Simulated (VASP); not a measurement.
# Be3Os (Pm-3n) in VASP: single point with PBE

Aim: the single point of Be3Os with PBE.

Program: VASP 6.6.1. These are calculated values, not measurements. Logs are shortened: lines on timing, memory, paths and dates and some standing lists are left out, and cuts for length are marked.

## Step 1: The cell of the first run

It takes space group Pm-3n (No. 223, cubic). The conventional cell has a = 4.343 Å, b = 4.343 Å, c = 4.343 Å, α = 90.00°, β = 90.00°, γ = 90.00°. Within 3.2 Å of Os (site symmetry m-3) lie 12 Be at 2.43 Å. Within 2.9 Å of Be (site symmetry -4m2) lie 10 Be at 2.17 to 2.66 Å and 4 Os at 2.43 Å.

## Step 2: Single point, PBE

File INCAR:

```
PREC = Accurate
ENCUT = 600
EDIFF = 1E-6
ISMEAR = -1
SIGMA = 0.0147
LREAL = F
LASPH = T
NELM = 120
ALGO = Normal
ISIF = 2
LWAVE = F
LCHARG = F
GGA = PE
NBANDS = 24
GGA_COMPAT = F
```

File KPOINTS:

```
Automatic mesh
0
Gamma
  8 8 8
```

File POSCAR:

```
Be3Os
1.0
    4.3427490000      0.0000000000      0.0000000000
    0.0000000000      4.3427490000      0.0000000000
    0.0000000000      0.0000000000      4.3427490000
Os Be
2 6
Direct
    0.0000000000      0.0000000000      0.0000000000
    0.5000000000      0.5000000000      0.5000000000
    0.2500000000      0.0000000000      0.5000000000
    0.5000000000      0.7500000000      0.0000000000
    0.7500000000      0.0000000000      0.5000000000
    0.5000000000      0.2500000000      0.0000000000
    0.0000000000      0.5000000000      0.7500000000
    0.0000000000      0.5000000000      0.2500000000
```

Potentials or basis: VASP PAW PBE potentials, release 64 (Os, Be).

Run with:

```bash
$ cat potpaw_PBE.64/Os/POTCAR potpaw_PBE.64/Be/POTCAR > POTCAR
$ mpirun -np 1 vasp_std > vasp.out
```

OUTCAR:

```text
PREC = Accurate
   ENCUT = 600
   EDIFF = 1E-6
   ISMEAR = -1
   LREAL = F
   LASPH = T
   NELM = 120
   ISIF = 2
   GGA = PE

 ion  position               nearest neighbor table
   1  0.000  0.000  0.000-   3 2.43   4 2.43   5 2.43   6 2.43   7 2.43   8 2.43   3 2.43   5 2.43
                             7 2.43   8 2.43   4 2.43   6 2.43
   2  0.500  0.500  0.500-   3 2.43   4 2.43   5 2.43   6 2.43   7 2.43   8 2.43   4 2.43   6 2.43
                             3 2.43   5 2.43   7 2.43   8 2.43
   3  0.250  0.000  0.500-   5 2.17   5 2.17   1 2.43   1 2.43   2 2.43   2 2.43
   4  0.500  0.750  0.000-   6 2.17   6 2.17   1 2.43   2 2.43   2 2.43   1 2.43
   5  0.750  0.000  0.500-   3 2.17   3 2.17   1 2.43   1 2.43   2 2.43   2 2.43
   6  0.500  0.250  0.000-   4 2.17   4 2.17   1 2.43   2 2.43   2 2.43   1 2.43
   7  0.000  0.500  0.750-   8 2.17   8 2.17   1 2.43   2 2.43   1 2.43   2 2.43
   8  0.000  0.500  0.250-   7 2.17   7 2.17   1 2.43   2 2.43   1 2.43   2 2.43

  LATTYP: Found a simple cubic cell.
 ALAT       =     4.3427490000

  Lattice vectors:

 A1 = (   4.3427490000,   0.0000000000,   0.0000000000)
 A2 = (   0.0000000000,   4.3427490000,   0.0000000000)
 A3 = (   0.0000000000,   0.0000000000,   4.3427490000)

Analysis of symmetry for initial positions (statically):
=====================================================================
 Subroutine PRICEL returns:
 Original cell was already a primitive cell.

 Routine SETGRP: Setting up the symmetry group for a
 simple cubic supercell.

 Subroutine GETGRP returns: Found 48 space group operations
 (whereof 24 operations were pure point group operations)
 out of a pool of 48 trial point group operations.

The static configuration has the point symmetry T_h .
 The point group associated with its full space group is O_h .

Analysis of symmetry for dynamics (positions and initial velocities):
=====================================================================
 Subroutine PRICEL returns:
 Original cell was already a primitive cell.

 Routine SETGRP: Setting up the symmetry group for a
 simple cubic supercell.

 Subroutine GETGRP returns: Found 48 space group operations
 (whereof 24 operations were pure point group operations)
 out of a pool of 48 trial point group operations.

The dynamic configuration has the point symmetry T_h .
 The point group associated with its full space group is O_h .

[... 113 lines left out ...]
   NSW    =      0    number of steps for IOM
   IBRION =     -1    ionic relax: 0-MD 1-quasi-New 2-CG
   NFREE  =      0    steps in history (QN), initial steepest desc. (CG)
   ISIF   =      2    stress and relaxation
   ISYM   =      2    0-nonsym 1-usesym 2-fastsym
   POTIM  = 0.5000    time-step for ionic-motion
   TEBEG  =    0.0;   TEEND  =   0.0 temperature during run
   PSTRESS=    0.0 pullay stress
   NELECT =      28.0000    total number of electrons
   NUPDOWN=      -1.0000    fix difference up-down
   EMIN   =  10.00;   EMAX   =-10.00  energy-range for DOS
   EFERMI =   0.00;   METHOD = LEGACY
   ISMEAR =    -1;   SIGMA  =   0.01  broadening in eV -4-tet -1-fermi 0-gaus
   EFERMI_NEDOS =   21; number of points for ismear=-14 and -15
   IALGO  =     38    algorithm
   IMIX   =      4    mixing-type and parameters
     AMIX     =   0.40;   BMIX     =  1.00
     AMIX_MAG =   1.60;   BMIX_MAG =  1.00
  volume/ion in A,a.u.               =      10.24        69.09
  Fermi-wavevector in a.u.,A,eV,Ry     =   1.144712  2.163191 17.828596  1.310365
  Thomas-Fermi vector in A             =   2.281403
   LORBIT       =      0    0 simple, 1 ext, 2 COOP (PROOUT), +10 PAW based schemes
   GGA     = PE    functional components
   LHFCALC =     F    Hartree Fock is set to
   AEXX    =    0.0000 exact exchange contribution
   IVDW    =     0    specifies the selected vdW correction
   LEPSILON=     F    determine dielectric tensor
   LRPA    =     F    only Hartree local field effects (RPA)
 non-spin polarized calculation
  energy-cutoff  :      600.00
  volume of cell :       81.90
 maximum number of plane-waves:      2800
 NGX is ok and might be reduce to    36

 number of electron      27.9999998 magnetization

 Free energy of the ion-electron system (eV)
  ---------------------------------------------------
  ext. energy  EPLUGINS =         0.00000000
  ---------------------------------------------------
  free energy    TOTEN  =       -44.49890075 eV

  energy without entropy =      -44.49462837  energy(sigma->0) =      -44.49676456

 E-fermi :   6.4418     XC(G=0): -11.4837

 val. band max:        6.4301067100   @ k =   0.2500   0.1250   0.0000
 cond. band min:       6.4532769174   @ k =   0.3750   0.3750   0.3750
 fundamental gap:      0.0231702074
 Fermi energy:         6.4417828039

 k-point     1 :       0.0000    0.0000    0.0000
  band No.  band energies     occupation
      1      -3.5652      2.00000
      2       0.6425      2.00000
      3       0.6425      2.00000
      4       3.2435      2.00000
      5       3.2435      2.00000
      6       3.2435      2.00000
[... 637 lines left out ...]
     23      13.7333      0.00000
     24      13.9434      0.00000

 [... further k-points ...]

------------------------ aborting loop because EDIFF is reached ----------------------------------------

  FORCE on cell =-STRESS in cart. coord.  units (eV):
  Direction    XX          YY          ZZ          XY          YZ          ZX
  --------------------------------------------------------------------------------------
  -------------------------------------------------------------------------------------
  Total       -2.0408637     -2.0408637     -2.0408637     -0.0000000     -0.0000000      0.0000000
  in kB      -39.9236637    -39.9236637    -39.9236637     -0.0000000     -0.0000000      0.0000000
  external PRESSURE =     -39.9236637 kB  Pullay stress =       0.0000000 kB

 VOLUME and BASIS-vectors are now :
 -----------------------------------------------------------------------------
  energy-cutoff  :      600.00
  volume of cell :       81.90
      direct lattice vectors                 reciprocal lattice vectors
     4.342749000  0.000000000  0.000000000     0.230268892  0.000000000  0.000000000
     0.000000000  4.342749000  0.000000000     0.000000000  0.230268892  0.000000000
     0.000000000  0.000000000  4.342749000     0.000000000  0.000000000  0.230268892

 POSITION                                       TOTAL-FORCE (eV/Angst)
 -----------------------------------------------------------------------------------
      0.00000      0.00000      0.00000         0.000000      0.000000     -0.000000
      2.17137      2.17137      2.17137         0.000000      0.000000     -0.000000
      1.08569      0.00000      2.17137        -0.000000      0.000000      0.000000
      2.17137      3.25706      0.00000        -0.000000     -0.000000     -0.000000
      3.25706      0.00000      2.17137         0.000000     -0.000000     -0.000000
      2.17137      1.08569      0.00000         0.000000      0.000000      0.000000
      0.00000      2.17137      3.25706        -0.000000      0.000000     -0.000000
      0.00000      2.17137      1.08569         0.000000      0.000000      0.000000
 -----------------------------------------------------------------------------------
    total drift:                                0.000000      0.000000      0.000000

  FREE ENERGIE OF THE ION-ELECTRON SYSTEM (eV)
  ---------------------------------------------------
  free  energy   TOTEN  =       -44.4989007483 eV

  energy  without entropy=      -44.4946283748  energy(sigma->0) =      -44.49676456
```

stdout:

```text
POSCAR found type information on POSCAR OsBe
 POSCAR found :  2 types and       8 ions
 scaLAPACK will be used
 LDA part: xc-table for (Slater+PW92), standard interpolation
 POSCAR, INCAR and KPOINTS ok, starting setup
 FFT: planning ... GRIDC
 FFT: planning ... GRID_SOFT
 FFT: planning ... GRID
 WAVECAR not read
 entering main loop
```

Run time: 75 s. Hardware: 1 thread of Intel Xeon 8481C, shared host; peak memory 0.25 GiB.

What came out:

```yaml
Free_energy: -44.4989 eV
Pressure: -4.0 GPa
Band_gap_on_the_k_mesh: zero (bands 14 and 15 overlap by 1.27 eV)
```

Caveat: the cell stands under tension; spin-orbit coupling is left out, which moves the levels of the heavy elements.

The gap in the log of VASP goes by the Fermi energy; the results here count the filled bands.